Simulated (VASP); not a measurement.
# Cd2Se3 in VASP: further runs, part 2 of 2

VASP 6.6.1. Earlier steps stand in the parts before.

## 3. Single point, PBE

This run uses another cell than the first one, of 28.46 Å³/atom.

File INCAR:

```
SYSTEM = Cd2Se3
PREC = Accurate
ENCUT = 500
EDIFF = 1E-6
ISMEAR = 0
SIGMA = 0.2
LREAL = .False.
LASPH = .True.
NELM = 120
ALGO = Normal
ISIF = 2
LWAVE = .False.
LCHARG = .False.
GGA = PE
NBANDS = 29
GGA_COMPAT = .False.
```

File KPOINTS:

```
regular mesh
0
Gamma
  4 4 2
  0 0 0
```

File POSCAR:

```
Cd2Se3
1.0
    5.2357340722      0.0000000000      0.0000000000
    0.0000000000      5.2357340722      0.0000000000
    0.0000000000      0.0000000000      5.1907965117
Cd Se
2 3
Direct
    0.0000000000      0.0000000000      0.5000000000
    0.5000000000      0.5000000000      0.0000000000
    0.5000000000      0.0000000000      0.0000000000
    0.0000000000      0.5000000000      0.0000000000
    0.5000000000      0.5000000000      0.5000000000
```

Potentials or basis: VASP PAW PBE potentials, release 64 (Cd, Se).

Command:

```
> cat potpaw_PBE.64/Cd/POTCAR potpaw_PBE.64/Se/POTCAR > POTCAR
> mpirun -np 1 vasp_std > vasp.out
```

OUTCAR:

```text
SYSTEM = Cd2Se3
   PREC = Accurate
   ENCUT = 500
   EDIFF = 1E-6
   ISMEAR = 0
   LREAL = .False.
   LASPH = .True.
   NELM = 120
   ISIF = 2
   GGA = PE

 ion  position               nearest neighbor table
   1  0.000  0.000  0.500-
   2  0.500  0.500  0.000-   5 2.60   5 2.60   3 2.62   4 2.62   3 2.62   4 2.62
   3  0.500  0.000  0.000-   2 2.62   2 2.62
   4  0.000  0.500  0.000-   2 2.62   2 2.62
   5  0.500  0.500  0.500-   2 2.60   2 2.60

  LATTYP: Found a simple tetragonal cell.
 ALAT       =     5.2357340722
 C/A-ratio  =     0.9914171423

  Lattice vectors:

 A1 = (   5.2357340722,   0.0000000000,   0.0000000000)
 A2 = (   0.0000000000,   5.2357340722,   0.0000000000)
 A3 = (   0.0000000000,   0.0000000000,   5.1907965117)

Analysis of symmetry for initial positions (statically):
=====================================================================
 Subroutine PRICEL returns:
 Original cell was already a primitive cell.

 Routine SETGRP: Setting up the symmetry group for a
 simple tetragonal supercell.

 Subroutine GETGRP returns: Found 16 space group operations
 (whereof 16 operations were pure point group operations)
 out of a pool of 16 trial point group operations.

The static configuration has the point symmetry D_4h.

Analysis of symmetry for dynamics (positions and initial velocities):
=====================================================================
 Subroutine PRICEL returns:
 Original cell was already a primitive cell.

 Routine SETGRP: Setting up the symmetry group for a
 simple tetragonal supercell.

 Subroutine GETGRP returns: Found 16 space group operations
 (whereof 16 operations were pure point group operations)
 out of a pool of 16 trial point group operations.

The dynamic configuration has the point symmetry D_4h.

 Subroutine INISYM returns: Found 16 space group operations
 (whereof 16 operations are pure point group operations),
 and found     1 'primitive' translations

----------------------------------------------------------------------------------------

                                     Primitive cell

  volume of cell :     142.2948

  direct lattice vectors                    reciprocal lattice vectors
     5.235734072  0.000000000  0.000000000     0.190995185  0.000000000  0.000000000
     0.000000000  5.235734072  0.000000000     0.000000000  0.190995185  0.000000000
     0.000000000  0.000000000  5.190796512     0.000000000  0.000000000  0.192648661

  length of vectors
     5.235734072  5.235734072  5.190796512     0.190995185  0.190995185  0.192648661

  position of ions in fractional coordinates (direct lattice)
     0.000000000  0.000000000  0.500000000
     0.500000000  0.500000000  0.000000000
     0.500000000  0.000000000  0.000000000
     0.000000000  0.500000000  0.000000000
     0.500000000  0.500000000  0.500000000

  ion indices of the primitive-cell ions
   primitive index   ion index
                 1           1
[... 27 lines left out ...]
 ===========================================

 Found     12 irreducible k-points:

 Following reciprocal coordinates:
            Coordinates               Weight
  0.000000  0.000000  0.000000      1.000000
  0.250000  0.000000  0.000000      4.000000
  0.500000  0.000000  0.000000      2.000000
  0.250000  0.250000  0.000000      4.000000
  0.500000  0.250000  0.000000      4.000000
  0.500000  0.500000  0.000000      1.000000
  0.000000  0.000000  0.500000      1.000000
  0.250000  0.000000  0.500000      4.000000
  0.500000  0.000000  0.500000      2.000000
  0.250000  0.250000  0.500000      4.000000
  0.500000  0.250000  0.500000      4.000000
  0.500000  0.500000  0.500000      1.000000
   k-points           NKPTS =     12   k-points in BZ     NKDIM =     12   number of bands    NBANDS=     29
   number of dos      NEDOS =    301   number of ions     NIONS =      5
   total plane-waves  NPLWV =  64000
   dimension x,y,z NGX =    40 NGY =   40 NGZ =   40
   dimension x,y,z NGXF=    80 NGYF=   80 NGZF=   80
   ions per type =               2   3
   NGX,Y,Z   is equivalent  to a cutoff of  12.70, 12.70, 12.81 a.u.
   NGXF,Y,Z  is equivalent  to a cutoff of  25.40, 25.40, 25.62 a.u.
 SYSTEM =  Cd2Se3
   PREC   = accura    normal or accurate (medium, high low for compatibility)
   ISTART =      0    job   : 0-new  1-cont  2-samecut
   ICHARG =      2    charge: 1-file 2-atom 10-const
   ISPIN  =      1    spin polarized calculation?
   LNONCOLLINEAR =      F non collinear calculations
   LSORBIT =      F    spin-orbit coupling
   LASPH  =      T    aspherical Exc in radial PAW
   ENCUT  =  500.0 eV  36.75 Ry    6.06 a.u.   9.55  9.55  9.46*2*pi/ulx,y,z
   NELM   =    120;   NELMIN=  2; NELMDL= -5     # of ELM steps
   EDIFF  = 0.1E-05   stopping-criterion for ELM
   LREAL  =      F    real-space projection
   EDIFFG = 0.1E-04   stopping-criterion for IOM
   NSW    =      0    number of steps for IOM
   IBRION =     -1    ionic relax: 0-MD 1-quasi-New 2-CG
   NFREE  =      0    steps in history (QN), initial steepest desc. (CG)
   ISIF   =      2    stress and relaxation
   ISYM   =      2    0-nonsym 1-usesym 2-fastsym
   POTIM  = 0.5000    time-step for ionic-motion
   TEBEG  =    0.0;   TEEND  =   0.0 temperature during run
   PSTRESS=    0.0 pullay stress
   NELECT =      42.0000    total number of electrons
   NUPDOWN=      -1.0000    fix difference up-down
   EMIN   =  10.00;   EMAX   =-10.00  energy-range for DOS
   EFERMI =   0.00;   METHOD = LEGACY
   ISMEAR =     0;   SIGMA  =   0.20  broadening in eV -4-tet -1-fermi 0-gaus
   EFERMI_NEDOS =   21; number of points for ismear=-14 and -15
   IALGO  =     38    algorithm
   IMIX   =      4    mixing-type and parameters
     AMIX     =   0.40;   BMIX     =  1.00
     AMIX_MAG =   1.60;   BMIX_MAG =  1.00
  volume/ion in A,a.u.               =      28.46       192.05
  Fermi-wavevector in a.u.,A,eV,Ry     =   1.090004  2.059809 16.165209  1.188109
  Thomas-Fermi vector in A             =   2.226220
   LORBIT       =      0    0 simple, 1 ext, 2 COOP (PROOUT), +10 PAW based schemes
   GGA     = PE    functional components
   LHFCALC =     F    Hartree Fock is set to
   AEXX    =    0.0000 exact exchange contribution
   IVDW    =     0    specifies the selected vdW correction
   LEPSILON=     F    determine dielectric tensor
   LRPA    =     F    only Hartree local field effects (RPA)
 non-spin polarized calculation
 Gauss-broadening in eV      SIGMA  =   0.20
  energy-cutoff  :      500.00
  volume of cell :      142.29
 maximum number of plane-waves:      3703
 NGX is ok and might be reduce to    40

 number of electron      42.0000024 magnetization

 Free energy of the ion-electron system (eV)
  ---------------------------------------------------
  ext. energy  EPLUGINS =         0.00000000
  ---------------------------------------------------
  free energy    TOTEN  =        -9.99475984 eV

  energy without entropy =       -9.84590586  energy(sigma->0) =       -9.92033285

 E-fermi :   1.0924     XC(G=0):  -9.0757

 val. band max:        1.0908403095   @ k =   0.5000   0.2500   0.0000
 cond. band min:       1.0987865568   @ k =   0.5000   0.2500   0.5000
 fundamental gap:      0.0079462474
 Fermi energy:         1.0924181611

 k-point     1 :       0.0000    0.0000    0.0000
  band No.  band energies     occupation
      1     -11.8587      2.00000
      2     -10.8883      2.00000
      3     -10.8608      2.00000
      4      -7.1258      2.00000
      5      -7.1258      2.00000
      6      -7.1149      2.00000
[... 373 lines left out ...]
     28       7.4573      0.00000
     29       7.4573      0.00000

------------------------ aborting loop because EDIFF is reached ----------------------------------------

  FORCE on cell =-STRESS in cart. coord.  units (eV):
  Direction    XX          YY          ZZ          XY          YZ          ZX
  --------------------------------------------------------------------------------------
  -------------------------------------------------------------------------------------
  Total        0.4489412      0.4489412      0.2623988      0.0000000     -0.0000000      0.0000000
  in kB        5.0548798      5.0548798      2.9544955      0.0000000     -0.0000000      0.0000000
  external PRESSURE =       4.3547517 kB  Pullay stress =       0.0000000 kB

 VOLUME and BASIS-vectors are now :
 -----------------------------------------------------------------------------
  energy-cutoff  :      500.00
  volume of cell :      142.29
      direct lattice vectors                 reciprocal lattice vectors
     5.235734072  0.000000000  0.000000000     0.190995185  0.000000000  0.000000000
     0.000000000  5.235734072  0.000000000     0.000000000  0.190995185  0.000000000
     0.000000000  0.000000000  5.190796512     0.000000000  0.000000000  0.192648661

 POSITION                                       TOTAL-FORCE (eV/Angst)
 -----------------------------------------------------------------------------------
      0.00000      0.00000      2.59540         0.000000      0.000000      0.000000
      2.61787      2.61787      0.00000         0.000000      0.000000      0.000000
      2.61787      0.00000      0.00000         0.000000      0.000000      0.000000
      0.00000      2.61787      0.00000         0.000000      0.000000      0.000000
      2.61787      2.61787      2.59540         0.000000      0.000000      0.000000
 -----------------------------------------------------------------------------------
    total drift:                               -0.000000      0.000000     -0.000000

  FREE ENERGIE OF THE ION-ELECTRON SYSTEM (eV)
  ---------------------------------------------------
  free  energy   TOTEN  =        -9.9947598400 eV

  energy  without entropy=       -9.8459058588  energy(sigma->0) =       -9.92033285
```

Wall time 32 s (1 thread of Intel Xeon 8481C, shared host); peak memory 0.25 GiB.

Results:

```yaml
Free_energy: -9.9948 eV
Pressure: 0.4 GPa
Band_gap_on_the_k_mesh: zero (bands 21 and 22 overlap by 0.92 eV)
```

Stress tensor (GPa, compression positive):
```
0.51 0.00 0.00
0.00 0.51 0.00
0.00 0.00 0.30
```

Caveat: the k points lie up to 0.61 Å⁻¹ apart, too coarse for converged energies and pressures of a metal.

The gap in the log of VASP goes by the Fermi energy; the results here count the filled bands.